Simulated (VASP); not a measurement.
# Li32F33 (a cell with a defect) in VASP: further runs, part 2 of 4

VASP 6.6.1. Earlier steps stand in the parts before.

## 3. Single point, HSE06

Contents of POSCAR:

```
Li32F33
1.0
    8.0151850000      0.0000000000      0.0000000000
    0.0000000000      8.0151850000      0.0000000000
    0.0000000000      0.0000000000      8.0151850000
F Li
33 32
Direct
    0.2496280000      0.0003110000      0.0004070000
    0.2496320000      0.0003170000      0.5004130000
    0.2496270000      0.5003150000      0.0004100000
    0.1780300000      0.4287400000      0.5018090000
    0.7496140000      0.0003110000      0.0004140000
    0.7496130000      0.0003060000      0.5004220000
    0.7496140000      0.5003140000      0.0004060000
    0.7496340000      0.5003090000      0.5004140000
    0.0000330000      0.2507140000      0.0005560000
    0.0019660000      0.2526610000      0.5007830000
    0.9971950000      0.7527460000      0.0004070000
    0.9982710000      0.7516700000      0.5004080000
    0.5020470000      0.2478860000      0.0004050000
    0.5010010000      0.2489890000      0.5004150000
    0.4992180000      0.7499170000      0.0002750000
    0.4972890000      0.7479550000      0.5000720000
    0.9994490000      0.0021590000      0.2529440000
    0.9994330000      0.0020130000      0.7480430000
    0.9973670000      0.5034850000      0.2479200000
    0.9969620000      0.5034670000      0.7534720000
    0.4998110000      0.9986030000      0.2528060000
    0.4997970000      0.9984650000      0.7478770000
    0.5022920000      0.4971540000      0.2473490000
    0.5018860000      0.4971540000      0.7529050000
    0.2528010000      0.2480770000      0.2479360000
    0.2527820000      0.2476610000      0.7534500000
    0.2464550000      0.7529680000      0.2473670000
    0.2464440000      0.7525560000      0.7528920000
    0.7514710000      0.2501400000      0.2529400000
    0.7513230000      0.2501210000      0.7480510000
    0.7479040000      0.7505080000      0.2527970000
    0.7477680000      0.7504870000      0.7478840000
    0.3212830000      0.5719490000      0.4990280000
    0.9981740000      0.0014210000      0.0004660000
    0.9941890000      0.9976600000      0.5005160000
    0.9961490000      0.5019880000      0.0005430000
    0.9690260000      0.5190940000      0.4997550000
    0.5010810000      0.9992220000      0.0003660000
    0.5050720000      0.0030110000      0.5003200000
    0.5031040000      0.4986470000      0.0002670000
    0.5302430000      0.4815520000      0.5009610000
    0.2512770000      0.2468310000      0.0005450000
    0.2684270000      0.2197400000      0.4998100000
    0.2479730000      0.7537940000      0.0002790000
    0.2308080000      0.7808990000      0.5009590000
    0.7507260000      0.2488490000      0.0004610000
    0.7469830000      0.2448750000      0.5005210000
    0.7485300000      0.7517830000      0.0003660000
    0.7523060000      0.7557490000      0.5003350000
    0.2496710000      0.0002160000      0.2427730000
    0.2495620000      0.0004280000      0.7580400000
    0.2498190000      0.5004830000      0.2329600000
    0.2493770000      0.5001060000      0.7678600000
    0.7496730000      0.0003630000      0.2480540000
    0.7495850000      0.0002750000      0.7527770000
    0.7495250000      0.5003740000      0.2427500000
    0.7497340000      0.5002600000      0.7580520000
    0.0009690000      0.2516850000      0.2439160000
    0.0009770000      0.2516850000      0.7571310000
    0.9976660000      0.7524870000      0.2437200000
    0.9974630000      0.7522520000      0.7570970000
    0.5017830000      0.2483670000      0.2437200000
    0.5015510000      0.2481720000      0.7570840000
    0.4982590000      0.7489500000      0.2437080000
    0.4982460000      0.7489380000      0.7569370000
```

Contents of INCAR.step1:

```
SYSTEM = Li32F33
ALGO = Normal
EDIFF = 1E-5
ENCUT = 520
GGA = PE
ISIF = 2
ISMEAR = -1
ISYM = 0
LASPH = .TRUE.
LREAL = Auto
LUSENCCL = .FALSE.
LWAVE = .TRUE.
NBANDS = 202
NELECT = 326.0
NELM = 100
PREC = Accurate
SIGMA = 0.05
```

Contents of INCAR.step2:

```
SYSTEM = Li32F33
ALGO = Normal
EDIFF = 1E-6
ENCUT = 520
GGA = PE
HFSCREEN = 0.2079
ISIF = 2
ISMEAR = -1
ISTART = 1
ISYM = 0
LASPH = .TRUE.
LCHARG = .TRUE.
LELF = .TRUE.
LHFCALC = .TRUE.
LREAL = Auto
LUSENCCL = .FALSE.
LVHAR = .TRUE.
LWAVE = .FALSE.
NBANDS = 202
NELECT = 326.0
NELM = 100
PREC = Accurate
PRECFOCK = Fast
SIGMA = 0.05
```

Contents of KPOINTS:

```
Automatic mesh
0
Gamma
  1 1 1
  0.25 0.25 0.25
```

Potentials or basis: VASP PAW PBE potentials, release 64 (F, Li_sv).

Launch:

```bash
> cat potpaw_PBE.64/F/POTCAR potpaw_PBE.64/Li_sv/POTCAR > POTCAR
> cp INCAR.step1 INCAR
> mpirun -np 1 vasp_std > vasp.out
> cp INCAR.step2 INCAR
> mpirun -np 1 vasp_std > vasp.out
```

Run time: 38 min. Hardware: 1 × NVIDIA H100 80GB with 1 thread of AMD EPYC 7R13 (Zen 3), shared host; peak memory 1.5 GiB.

Results (log left out):

| Item | Value |
| --- | --- |
| Free energy | -364.2836 eV |
| Largest force | 1.428 eV/Å |

Forces on the atoms (eV/Å):
```
F   -0.003  0.003  0.003
F   -0.003  0.003  0.002
F   -0.003  0.002  0.003
F    1.010  1.008 -0.054
F   -0.002  0.002  0.003
F   -0.002  0.003  0.002
F   -0.002  0.003  0.003
F   -0.003  0.003  0.002
F    0.011  0.017  0.006
F   -0.027 -0.028  0.001
F    0.021 -0.022 -0.002
F    0.049 -0.049 -0.001
F   -0.021  0.021  0.001
F   -0.046  0.045 -0.001
F   -0.018 -0.012  0.002
F    0.026  0.026 -0.004
F    0.016 -0.024 -0.024
F    0.013 -0.027  0.022
F    0.052  0.005  0.028
F    0.051  0.007 -0.028
F   -0.012  0.027 -0.025
F   -0.014  0.026  0.022
F   -0.054 -0.006  0.029
F   -0.055 -0.004 -0.029
F    0.003  0.053  0.029
F    0.006  0.054 -0.028
F   -0.007 -0.052  0.027
F   -0.006 -0.052 -0.028
F   -0.023  0.013 -0.026
F   -0.026  0.012  0.020
F    0.027 -0.014 -0.023
F    0.025 -0.014  0.024
F   -1.007 -1.007  0.054
Li  -0.007 -0.004 -0.003
Li   0.010  0.074  0.000
Li  -0.001 -0.006 -0.004
Li  -0.130  0.002  0.004
Li   0.013  0.001  0.001
Li  -0.007 -0.076  0.000
Li   0.003  0.004  0.000
Li   0.132  0.000 -0.007
Li  -0.004 -0.002 -0.005
Li  -0.002 -0.133  0.004
Li   0.006  0.001  0.001
Li  -0.002  0.133 -0.007
Li  -0.001 -0.013 -0.001
Li   0.076  0.008 -0.001
Li   0.003  0.007  0.000
Li  -0.074 -0.010  0.000
Li   0.000 -0.001  0.023
Li   0.000  0.002 -0.020
Li   0.001  0.002 -0.141
Li  -0.001  0.000  0.149
Li  -0.001 -0.002  0.003
Li   0.001  0.001 -0.009
Li  -0.001 -0.001  0.023
Li   0.000  0.001 -0.020
Li  -0.037 -0.040  0.053
Li  -0.037 -0.039 -0.053
Li  -0.015  0.016  0.006
Li  -0.017  0.016 -0.008
Li   0.019 -0.018  0.007
Li   0.019 -0.019 -0.007
Li   0.040  0.038  0.052
Li   0.039  0.037 -0.054
```

Levels at points of the mesh, in eV from the Fermi level:
```tsv
k point	band 160	band 161	band 162	band 163	band 164	band 165	band 166	band 167
(0.25, 0.25, 0.25)	-1.36	-1.31	-1.30	-1.27	1.27	10.81	11.82	11.86
```

Caveat: the cell carries a net charge on a neutralising background, which shifts energy and pressure; the cell is charged against a uniform background, so pressure and absolute levels hang on convention; the PAW data sets were made with another functional, which shifts forces and pressure a little.

(Part 2 of 4 ends here.)
